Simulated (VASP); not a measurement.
**SiGeS4: single point with PBEsol**

SiGeS4:

```
Si Ge S
1.0
     4.05823   -3.97571    0.00000
     4.05823    3.97571    0.00000
     0.00000    0.00000    3.40503
Si Ge S
1 1 4
Direct
  0.50000 0.50000 0.50000
  0.00000 0.00000 0.00000
  0.68367 0.68367 0.00000
  0.80180 0.19820 0.50000
  0.19820 0.80180 0.50000
  0.31633 0.31633 0.00000
```

```json
{
 "Program": "VASP 6.6.1",
 "Task": "single point",
 "Functional": "PBEsol",
 "Potentials or basis": "VASP PAW PBE potentials, release 64 (Si, Ge_d, S)",
 "Cutoff": "500 eV",
 "k mesh": "4 × 4 × 6",
 "Occupations": "fermi-dirac, width 0.03 eV",
 "Spin": "no spin polarisation",
 "Dipole correction": "no",
 "Further INCAR settings": "ALGO = Normal; EDIFF = 1e-06; NBANDS = 30"
}
```

| Item | Value |
| --- | --- |
| Pressure | -0.1 GPa |
| Largest force | 0.018 eV/Å |
| Band gap on the k mesh | zero (bands 21 and 22 overlap by 0.01 eV) |

Forces in eV/Å, atoms in the order of the input:
```
Si   0.000  0.000  0.000
Ge   0.000  0.000  0.000
S   -0.010  0.000  0.000
S    0.000 -0.018  0.000
S    0.000  0.018  0.000
S    0.010  0.000  0.000
```

Stress tensor (GPa, compression positive):
```
-0.02  0.00  0.00
 0.00 -0.09  0.00
 0.00  0.00 -0.12
```

Levels at points of the mesh, in eV from the Fermi level:
| k point | band 17 | band 18 | band 19 | band 20 | band 21 | band 22 | band 23 | band 24 | band 25 | band 26 |
| --- | --- | --- | --- | --- | --- | --- | --- | --- | --- | --- |
| (0.00, 0.00, 0.00) | -1.83 | -1.49 | -0.91 | -0.56 | -0.52 | 0.26 | 1.00 | 2.97 | 3.37 | 3.79 |
| (0.50, 0.00, 0.00) | -2.84 | -1.70 | -1.20 | -0.99 | -0.98 | 0.78 | 1.35 | 2.80 | 3.28 | 3.99 |
| (0.50, 0.50, 0.00) | -2.06 | -1.95 | -1.92 | -1.59 | -1.56 | 0.19 | 1.16 | 4.02 | 4.12 | 4.50 |
| (0.00, 0.00, 0.50) | -3.53 | -2.36 | -2.33 | -2.17 | -2.12 | 0.27 | 1.04 | 4.52 | 5.41 | 5.88 |
| (0.50, 0.00, 0.50) | -2.99 | -1.60 | -1.36 | -1.35 | -1.33 | 1.34 | 1.98 | 2.11 | 2.29 | 5.23 |
| (0.50, 0.50, 0.50) | -3.40 | -1.85 | -1.69 | -1.26 | -1.05 | -0.02 | 0.67 | 4.11 | 4.29 | 4.52 |

Run time: 2.8 min on 1 thread of Intel Xeon 8259CL, with other jobs on the host, peak memory 0.25 GiB.

Caveat: semilocal functionals underestimate gaps, and a narrow one can read as zero; the PAW data sets were made with another functional, which shifts forces and pressure a little.
